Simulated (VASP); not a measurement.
# Pt in VASP: electric field gradients with PBE

Aim: the electric field gradients of Pt with PBE.

All numbers are computed with VASP 6.6.1; they aren't measurements. Logs are shortened: lines on timing, memory, paths and dates and some standing lists are left out, and cuts for length are marked.

## (1) The cell of the first run

The cell holds a slab with vacuum, 1 atom: a = 2.522 Å, b = 2.522 Å, c = 16.000 Å, α = 90.00°, β = 90.00°, γ = 90.00°.

## (2) Electric field gradients, PBE

File INCAR:

```
PREC = Accurate
ENCUT = 400
EDIFF = 1E-8
ISMEAR = -1
SIGMA = 0.02
LREAL = False
LASPH = True
NELM = 120
ALGO = Normal
ISIF = 2
LWAVE = False
LCHARG = False
LDIPOL = True
IDIPOL = 3
DIPOL = 0.5 0.5 0.500
GGA = PE
LEFG = True
NBANDS = 11
GGA_COMPAT = False
NELMDL = -8
```

File KPOINTS:

```
regular mesh
0
Gamma
  14 14 1
```

File POSCAR:

```
Pt
1.0
    2.5218313502      0.0000000000      0.0000000000
    0.0000000000      2.5218313502      0.0000000000
    0.0000000000      0.0000000000     16.0000000000
Pt
1
Direct
    0.0000000000      0.0000000000      0.5000000000
```

Potentials or basis: VASP PAW PBE potentials, release 64 (Pt).

Command:

```bash
$ cat potpaw_PBE.64/Pt/POTCAR > POTCAR
$ mpirun -np 1 vasp_std > vasp.out
```

OUTCAR:

```text
PREC = Accurate
   ENCUT = 400
   EDIFF = 1E-8
   ISMEAR = -1
   LREAL = False
   LASPH = True
   NELM = 120
   ISIF = 2
   GGA = PE
   NELMDL = -8

 ion  position               nearest neighbor table
   1  0.000  0.000  0.500-

  LATTYP: Found a simple tetragonal cell.
 ALAT       =     2.5218313502
 C/A-ratio  =     6.3445955649

  Lattice vectors:

 A1 = (   2.5218313502,   0.0000000000,   0.0000000000)
 A2 = (   0.0000000000,   2.5218313502,   0.0000000000)
 A3 = (   0.0000000000,   0.0000000000,  16.0000000000)

Analysis of symmetry for initial positions (statically):
=====================================================================
 Subroutine PRICEL returns:
 Original cell was already a primitive cell.

 Routine SETGRP: Setting up the symmetry group for a
 simple tetragonal supercell.

 Subroutine GETGRP returns: Found 16 space group operations
 (whereof 16 operations were pure point group operations)
 out of a pool of 16 trial point group operations.

The static configuration has the point symmetry D_4h.

Analysis of symmetry for dynamics (positions and initial velocities):
=====================================================================
 Subroutine PRICEL returns:
 Original cell was already a primitive cell.

 Routine SETGRP: Setting up the symmetry group for a
 simple tetragonal supercell.

 Subroutine GETGRP returns: Found 16 space group operations
 (whereof 16 operations were pure point group operations)
 out of a pool of 16 trial point group operations.

The dynamic configuration has the point symmetry D_4h.

 Subroutine INISYM returns: Found 16 space group operations
 (whereof 16 operations are pure point group operations),
 and found     1 'primitive' translations

----------------------------------------------------------------------------------------

                                     Primitive cell

  volume of cell :     101.7541

  direct lattice vectors                    reciprocal lattice vectors
[... 131 lines left out ...]
  ---------------------------------------------------
  free energy    TOTEN  =        -4.76806874 eV

  energy without entropy =       -4.76609283  energy(sigma->0) =       -4.76708079

 E-fermi :  -3.6672     XC(G=0):  -3.0388

 val. band max:       -3.6989874915   @ k =   0.2857   0.0714   0.0000
 cond. band min:      -3.6618300532   @ k =   0.0000   0.0000   0.0000
 fundamental gap:      0.0371574383
 Fermi energy:        -3.6671625174

 k-point     1 :       0.0000    0.0000    0.0000
  band No.  band energies     occupation
      1     -10.7806      2.00000
      2      -9.5468      2.00000
      3      -5.9251      2.00000
      4      -3.6618      0.86747
      5      -3.6618      0.86747
      6      -2.7289      0.00000
      7      -1.9029      0.00000
      8       2.1888      0.00000
      9       2.9085      0.00000
     10       3.3357      0.00000
     11       5.3757      0.00000
[... 309 lines left out ...]
 k-point    24 :       0.3571    0.2143    0.0000
  band No.  band energies     occupation
      1      -7.5319      2.00000
      2      -6.7381      2.00000
      3      -6.5379      2.00000
      4      -4.9726      2.00000
      5      -4.5835      2.00000
      6      -2.7581      0.00000
      7       3.8387      0.00000
      8       6.1239      0.00000
      9       6.9244      0.00000
     10       7.2468      0.00000
     11       7.2935      0.00000

 [... further k-points ...]

------------------------ aborting loop because EDIFF is reached ----------------------------------------

 vacuum level on the upper side and lower side of the slab       (xc-potential included)        -0.068        -0.068

  FORCE on cell =-STRESS in cart. coord.  units (eV):
  Direction    XX          YY          ZZ          XY          YZ          ZX
  --------------------------------------------------------------------------------------
  -------------------------------------------------------------------------------------
  Total       -0.0907300     -0.0907300     -0.0117492      0.0000000      0.0000000     -0.0000000
  in kB       -1.4285968     -1.4285968     -0.1849979      0.0000000      0.0000000     -0.0000000
  external PRESSURE =      -1.0140638 kB  Pullay stress =       0.0000000 kB

 VOLUME and BASIS-vectors are now :
 -----------------------------------------------------------------------------
  energy-cutoff  :      400.00
  volume of cell :      101.75
      direct lattice vectors                 reciprocal lattice vectors
     2.521831350  0.000000000  0.000000000     0.396537223  0.000000000  0.000000000
     0.000000000  2.521831350  0.000000000     0.000000000  0.396537223  0.000000000
     0.000000000  0.000000000 16.000000000     0.000000000  0.000000000  0.062500000

 POSITION                                       TOTAL-FORCE (eV/Angst)
 -----------------------------------------------------------------------------------
      0.00000      0.00000      8.00000         0.000000      0.000000      0.000000
 -----------------------------------------------------------------------------------
    total drift:                               -0.000000      0.000000      0.000000

  FREE ENERGIE OF THE ION-ELECTRON SYSTEM (eV)
  ---------------------------------------------------
  free  energy   TOTEN  =        -4.7680687443 eV

  energy  without entropy=       -4.7660928317  energy(sigma->0) =       -4.76708079

 Electric field gradients (V/A^2)
---------------------------------------------------------------------
 ion       V_xx      V_yy      V_zz      V_xy      V_xz      V_yz
---------------------------------------------------------------------
   1     -70.768   -70.768   141.536     0.000    -0.000     0.000
---------------------------------------------------------------------

 Electric field gradients after diagonalization (V/A^2)
 (convention: |V_zz| > |V_xx| > |V_yy|)
----------------------------------------------------------------------
 ion       V_xx      V_yy      V_zz     asymmetry (V_yy - V_xx)/ V_zz
----------------------------------------------------------------------
   1     -70.768   -70.768   141.536       0.000
----------------------------------------------------------------------

           NMR quadrupolar parameters

 Cq : quadrupolar parameter    Cq=e*Q*V_zz/h
 eta: asymmetry parameters     (V_yy - V_xx)/ V_zz
 Q  : nuclear electric quadrupole moment in mb (millibarn)
----------------------------------------------------------------------
 ion       Cq(MHz)       eta       Q (mb)
----------------------------------------------------------------------
   1       0.342       0.000       1.000
----------------------------------------------------------------------

 vacuum level on the upper side and lower side of the slab         2.471         2.471
```

OSZICAR:

```text
N       E                     dE             d eps       ncg     rms          rms(c)
DAV:   1     0.488924755971E+02    0.48892E+02   -0.31519E+03   814   0.539E+02
DAV:   2    -0.300402975800E+01   -0.51897E+02   -0.44977E+02  1092   0.115E+02
DAV:   3    -0.509153641576E+01   -0.20875E+01   -0.20213E+01   952   0.260E+01
DAV:   4    -0.510764976388E+01   -0.16113E-01   -0.16081E-01   877   0.255E+00
[... 13 lines left out ...]
DAV:  18    -0.476806860289E+01   -0.15401E-06   -0.19467E-08   834   0.613E-04    0.901E-05
DAV:  19    -0.476806871745E+01   -0.11456E-06   -0.90422E-09   822   0.298E-04    0.954E-05
DAV:  20    -0.476806876167E+01   -0.44227E-07   -0.12516E-08   849   0.299E-04    0.373E-05
DAV:  21    -0.476806873911E+01    0.22568E-07   -0.78931E-10   869   0.900E-05    0.208E-05
DAV:  22    -0.476806874434E+01   -0.52369E-08   -0.79128E-11   846   0.531E-05
   1 F= -.47680687E+01 E0= -.47670808E+01  d E =-.197591E-02
```

Wall time 17 s (1 thread of Intel Xeon 8481C, shared host); peak memory 0.18 GiB.

What came out:

```
Free energy                             : -4.7681 eV
Band gap on the k mesh                  : zero (bands 5 and 6 overlap by 3.74 eV)
Largest electric field gradient by atom : Pt +141.5 V/Å²
```

Electric field gradients, principal values (V/Å²):
```
atom    least   middle  greatest (by size)
1 Pt  -70.768  -70.768             141.536
```

Caveat: without QUAD_EFG the Cq values of the log hold for a quadrupole moment of 1 mb, not for the nuclei; spin-orbit coupling is left out, which moves the levels of the heavy elements.

The gap in the log of VASP goes by the Fermi energy; the results here count the filled bands.